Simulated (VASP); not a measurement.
# Co (Im-3m) in VASP: further runs

Co is run at these levels: PBEsol; tasks: single point.

Everything below comes from runs of VASP 6.6.1. Logs are shortened: lines on timing, memory, paths and dates and some standing lists are left out, and cuts for length are marked.

## 1. The cell of the first run

It takes space group Im-3m (No. 229, cubic). Conventional cell: a = 2.726 Å, b = 2.726 Å, c = 2.726 Å, α = 90.00°, β = 90.00°, γ = 90.00°. Within 3.1 Å of Co (site symmetry m-3m) lie 14 Co at 2.36 to 2.73 Å.

## 2. Single point, PBEsol

Input file INCAR:

```
PREC = Accurate
ENCUT = 520
EDIFF = 1E-6
ISMEAR = -1
SIGMA = 0.1
LREAL = F
LASPH = T
NELM = 60
ALGO = Normal
ISIF = 2
LWAVE = F
LCHARG = F
GGA = PS
NBANDS = 10
```

Input file KPOINTS:

```
regular mesh
0
Gamma
  26 26 26
```

Input file POSCAR:

```
Co
1.0
   -1.3632266510      1.3632266510      1.3632266510
    1.3632266510     -1.3632266510      1.3632266510
    1.3632266510      1.3632266510     -1.3632266510
Co
1
Direct
    0.0000000000      0.0000000000      0.0000000000
```

Potentials or basis: VASP PAW PBE potentials, release 64 (Co).

Run with:

```
> cat potpaw_PBE.64/Co/POTCAR > POTCAR
> mpirun -np 1 vasp_std > vasp.out
```

OUTCAR:

```text
PREC = Accurate
   ENCUT = 520
   EDIFF = 1E-6
   ISMEAR = -1
   LREAL = F
   LASPH = T
   NELM = 60
   ISIF = 2
   GGA = PS

 ion  position               nearest neighbor table
   1  0.000  0.000  0.000-

  LATTYP: Found a body centered cubic cell.
 ALAT       =     2.7264533020

  Lattice vectors:

 A1 = (  -1.3632266510,   1.3632266510,   1.3632266510)
 A2 = (   1.3632266510,  -1.3632266510,   1.3632266510)
 A3 = (   1.3632266510,   1.3632266510,  -1.3632266510)

Analysis of symmetry for initial positions (statically):
=====================================================================
 Subroutine PRICEL returns:
 Original cell was already a primitive cell.

 Routine SETGRP: Setting up the symmetry group for a
 body centered cubic supercell.

 Subroutine GETGRP returns: Found 48 space group operations
 (whereof 48 operations were pure point group operations)
 out of a pool of 48 trial point group operations.

The static configuration has the point symmetry O_h .

Analysis of symmetry for dynamics (positions and initial velocities):
=====================================================================
 Subroutine PRICEL returns:
 Original cell was already a primitive cell.

 Routine SETGRP: Setting up the symmetry group for a
 body centered cubic supercell.

 Subroutine GETGRP returns: Found 48 space group operations
 (whereof 48 operations were pure point group operations)
 out of a pool of 48 trial point group operations.

The dynamic configuration has the point symmetry O_h .

 Subroutine INISYM returns: Found 48 space group operations
 (whereof 48 operations are pure point group operations),
 and found     1 'primitive' translations

----------------------------------------------------------------------------------------

                                     Primitive cell

  volume of cell :      10.1336

  direct lattice vectors                    reciprocal lattice vectors
    -1.363226651  1.363226651  1.363226651     0.000000000  0.366776867  0.366776867
     1.363226651 -1.363226651  1.363226651     0.366776867  0.000000000  0.366776867
     1.363226651  1.363226651 -1.363226651     0.366776867  0.366776867  0.000000000

  length of vectors
     2.361177822  2.361177822  2.361177822     0.518700820  0.518700820  0.518700820

  position of ions in fractional coordinates (direct lattice)
     0.000000000  0.000000000  0.000000000

  ion indices of the primitive-cell ions
   primitive index   ion index
                 1           1

----------------------------------------------------------------------------------------

 KPOINTS: regular mesh

Automatic generation of k-mesh.
 Grid dimensions read from file:
 generate k-points for:   26   26   26

 Generating k-lattice:

  Cartesian coordinates                     Fractional coordinates (reciprocal lattice)
     0.000000000  0.014106803  0.014106803     0.038461538  0.000000000  0.000000000
     0.014106803  0.000000000  0.014106803     0.000000000  0.038461538  0.000000000
     0.014106803  0.014106803  0.000000000     0.000000000  0.000000000  0.038461538

  Length of vectors
     0.019950032  0.019950032  0.019950032

  Shift w.r.t. Gamma in fractional coordinates (k-lattice)
     0.000000000  0.000000000  0.000000000

 Subroutine IBZKPT returns following result:
 ===========================================

 Found    511 irreducible k-points:

 Following reciprocal coordinates:
            Coordinates               Weight
  0.000000  0.000000  0.000000      1.000000
  0.038462  0.000000  0.000000     12.000000
  0.076923  0.000000  0.000000     12.000000
  0.115385  0.000000  0.000000     12.000000
  0.153846  0.000000  0.000000     12.000000
  0.192308  0.000000  0.000000     12.000000
[... 16 lines left out ...]
  0.346154  0.038462  0.000000     48.000000
  0.384615  0.038462  0.000000     48.000000
 [... further k-points ...]
   k-points           NKPTS =    511   k-points in BZ     NKDIM =    511   number of bands    NBANDS=     10
   number of dos      NEDOS =    301   number of ions     NIONS =      1
   total plane-waves  NPLWV =   5832
   dimension x,y,z NGX =    18 NGY =   18 NGZ =   18
   dimension x,y,z NGXF=    36 NGYF=   36 NGZF=   36
   ions per type =               1
   NGX,Y,Z   is equivalent  to a cutoff of  12.67, 12.67, 12.67 a.u.
   NGXF,Y,Z  is equivalent  to a cutoff of  25.35, 25.35, 25.35 a.u.
 SYSTEM =  unknown system
   PREC   = accura    normal or accurate (medium, high low for compatibility)
   ISTART =      0    job   : 0-new  1-cont  2-samecut
   ICHARG =      2    charge: 1-file 2-atom 10-const
   ISPIN  =      1    spin polarized calculation?
   LNONCOLLINEAR =      F non collinear calculations
   LSORBIT =      F    spin-orbit coupling
   LASPH  =      T    aspherical Exc in radial PAW
   ENCUT  =  520.0 eV  38.22 Ry    6.18 a.u.   4.39  4.39  4.39*2*pi/ulx,y,z
   NELM   =     60;   NELMIN=  2; NELMDL= -5     # of ELM steps
   EDIFF  = 0.1E-05   stopping-criterion for ELM
   LREAL  =      F    real-space projection
   EDIFFG = 0.1E-04   stopping-criterion for IOM
   NSW    =      0    number of steps for IOM
   IBRION =     -1    ionic relax: 0-MD 1-quasi-New 2-CG
   NFREE  =      0    steps in history (QN), initial steepest desc. (CG)
   ISIF   =      2    stress and relaxation
   ISYM   =      2    0-nonsym 1-usesym 2-fastsym
   POTIM  = 0.5000    time-step for ionic-motion
   TEBEG  =    0.0;   TEEND  =   0.0 temperature during run
   PSTRESS=    0.0 pullay stress
   NELECT =       9.0000    total number of electrons
   NUPDOWN=      -1.0000    fix difference up-down
   EMIN   =  10.00;   EMAX   =-10.00  energy-range for DOS
   EFERMI =   0.00;   METHOD = LEGACY
   ISMEAR =    -1;   SIGMA  =   0.10  broadening in eV -4-tet -1-fermi 0-gaus
   EFERMI_NEDOS =   21; number of points for ismear=-14 and -15
   IALGO  =     38    algorithm
   IMIX   =      4    mixing-type and parameters
     AMIX     =   0.40;   BMIX     =  1.00
     AMIX_MAG =   1.60;   BMIX_MAG =  1.00
  volume/ion in A,a.u.               =      10.13        68.38
  Fermi-wavevector in a.u.,A,eV,Ry     =   1.573624  2.973718 33.691999  2.476292
  Thomas-Fermi vector in A             =   2.674880
   LORBIT       =      0    0 simple, 1 ext, 2 COOP (PROOUT), +10 PAW based schemes
   GGA     = PS    functional components
   LHFCALC =     F    Hartree Fock is set to
   AEXX    =    0.0000 exact exchange contribution
   IVDW    =     0    specifies the selected vdW correction
   LEPSILON=     F    determine dielectric tensor
   LRPA    =     F    only Hartree local field effects (RPA)
 non-spin polarized calculation
  energy-cutoff  :      520.00
  volume of cell :       10.13
 maximum number of plane-waves:       281
 NGX is ok and might be reduce to    18
   NGX =  9   NGY =  9   NGZ =  9

 number of electron       8.9999997 magnetization

 Free energy of the ion-electron system (eV)
  ---------------------------------------------------
  ext. energy  EPLUGINS =         0.00000000
  ---------------------------------------------------
  free energy    TOTEN  =        -7.38547986 eV

  energy without entropy =       -7.27812756  energy(sigma->0) =       -7.33180371

 E-fermi :  10.9542     XC(G=0): -14.0001

 val. band max:       10.9539376342   @ k =  -0.3462   0.3462   0.3077
 cond. band min:      10.9553600696   @ k =  -0.3462   0.3462   0.2692
 fundamental gap:      0.0014224355
 Fermi energy:        10.9541788437

 k-point     1 :       0.0000    0.0000    0.0000
  band No.  band energies     occupation
      1       1.7197      2.00000
      2       9.0006      2.00000
      3       9.0006      2.00000
      4       9.0006      2.00000
      5      10.6583      1.90139
      6      10.6583      1.90139
      7      37.3869      0.00000
      8      37.3869      0.00000
      9      37.3869      0.00000
     10      43.3527      0.00000

 k-point     2 :       0.0385    0.0000    0.0000
  band No.  band energies     occupation
      1       1.7857      2.00000
      2       8.9818      2.00000
      3       8.9988      2.00000
      4       9.0361      2.00000
      5      10.6382      1.91861
      6      10.6597      1.90004
      7      36.9715      0.00000
      8      37.3097      0.00000
      9      37.3526      0.00000
     10      42.9642      0.00000

 k-point     3 :       0.0769    0.0000    0.0000
  band No.  band energies     occupation
      1       1.9821      2.00000
      2       8.9266      2.00000
      3       8.9912      2.00000
      4       9.1414      2.00000
      5      10.5836      1.95204
      6      10.6642      1.89569
      7      35.8830      0.00000
      8      37.0400      0.00000
      9      37.2582      0.00000
     10      42.3835      0.00000

 k-point     4 :       0.1154    0.0000    0.0000
  band No.  band energies     occupation
      1       2.3036      2.00000
      2       8.8390      2.00000
      3       8.9712      2.00000
      4       9.3128      2.00000
      5      10.5105      1.97662
      6      10.6722      1.88742
      7      34.3753      0.00000
      8      36.5174      0.00000
      9      37.1226      0.00000
     10      41.5968      0.00000

 k-point     5 :       0.1538    0.0000    0.0000
  band No.  band energies     occupation
      1       2.7403      2.00000
      2       8.7252      2.00000
      3       8.9321      2.00000
      4       9.5441      2.00000
      5      10.4415      1.98820
      6      10.6846      1.87359
      7      32.6282      0.00000
      8      35.7660      0.00000
      9      36.9674      0.00000
     10      40.1684      0.00000

 k-point     6 :       0.1923    0.0000    0.0000
  band No.  band energies     occupation
      1       3.2756      2.00000
      2       8.5926      2.00000
      3       8.8750      2.00000
      4       9.8261      1.99997
      5      10.3977      1.99237
      6      10.7017      1.85178
      7      30.7575      0.00000
      8      34.8890      0.00000
      9      36.8101      0.00000
     10      38.8062      0.00000
[... 183 lines left out ...]
 k-point    21 :       0.2692    0.0385    0.0000
  band No.  band energies     occupation
      1       4.8602      2.00000
      2       8.2375      2.00000
      3       8.8080      2.00000
      4      10.4175      1.99070
      5      10.7177      1.82816
      6      10.7882      1.68035
      7      26.0245      0.00000
      8      32.3657      0.00000
      9      35.2264      0.00000
     10      36.9884      0.00000

 k-point    22 :       0.3077    0.0385    0.0000
  band No.  band energies     occupation
      1       5.3907      2.00000
      2       8.1067      2.00000
      3       8.9999      2.00000
      4      10.4770      1.98322
      5      10.8165      1.59710
      6      11.0800      0.44256
      7      24.2117      0.00000
      8      31.6817      0.00000
      9      34.3343      0.00000
     10      36.8132      0.00000

 k-point    23 :       0.3462    0.0385    0.0000
  band No.  band energies     occupation
      1       5.7584      2.00000
      2       7.9936      2.00000
      3       9.3945      2.00000
      4      10.5435      1.96762
      5      10.8573      1.44975
      6      11.4196      0.01886
      7      22.5193      0.00000
      8      31.1079      0.00000
      9      33.5582      0.00000
     10      36.6901      0.00000

 k-point    24 :       0.3846    0.0385    0.0000
  band No.  band energies     occupation
      1       5.9571      2.00000
      2       7.9037      2.00000
      3       9.9237      1.99993
      4      10.6051      1.94082
      5      10.9220      1.15940
      6      11.7290      0.00086
      7      21.0164      0.00000
      8      30.6624      0.00000
      9      32.9402      0.00000
     10      36.6037      0.00000

 [... further k-points ...]

------------------------ aborting loop because EDIFF is reached ----------------------------------------

  FORCE on cell =-STRESS in cart. coord.  units (eV):
  Direction    XX          YY          ZZ          XY          YZ          ZX
  --------------------------------------------------------------------------------------
  -------------------------------------------------------------------------------------
  Total       -0.0632116     -0.0632116     -0.0632116     -0.0000000      0.0000000      0.0000000
  in kB       -9.9940911     -9.9940911     -9.9940911     -0.0000000      0.0000000      0.0000000
  external PRESSURE =      -9.9940911 kB  Pullay stress =       0.0000000 kB

 VOLUME and BASIS-vectors are now :
 -----------------------------------------------------------------------------
  energy-cutoff  :      520.00
  volume of cell :       10.13
      direct lattice vectors                 reciprocal lattice vectors
    -1.363226651  1.363226651  1.363226651     0.000000000  0.366776867  0.366776867
     1.363226651 -1.363226651  1.363226651     0.366776867  0.000000000  0.366776867
     1.363226651  1.363226651 -1.363226651     0.366776867  0.366776867  0.000000000

 POSITION                                       TOTAL-FORCE (eV/Angst)
 -----------------------------------------------------------------------------------
      0.00000      0.00000      0.00000         0.000000      0.000000      0.000000
 -----------------------------------------------------------------------------------
    total drift:                                0.000000     -0.000000      0.000000

  FREE ENERGIE OF THE ION-ELECTRON SYSTEM (eV)
  ---------------------------------------------------
  free  energy   TOTEN  =        -7.3854798552 eV

  energy  without entropy=       -7.2781275641  energy(sigma->0) =       -7.33180371
```

It took 45 s on 1 thread of AMD EPYC 7R43 (Zen 3), shared host; peak memory 0.13 GiB.

Results:

| Item | Value |
| --- | --- |
| Free energy | -7.3855 eV |
| Pressure | -1.0 GPa |

Caveat: the PAW data sets were made with another functional, which shifts forces and pressure a little; the run has no spin polarisation. Spin polarisation is off, so any magnetic state and its effect on volume and gap are missing.

(Part 1 of 2 ends here.)
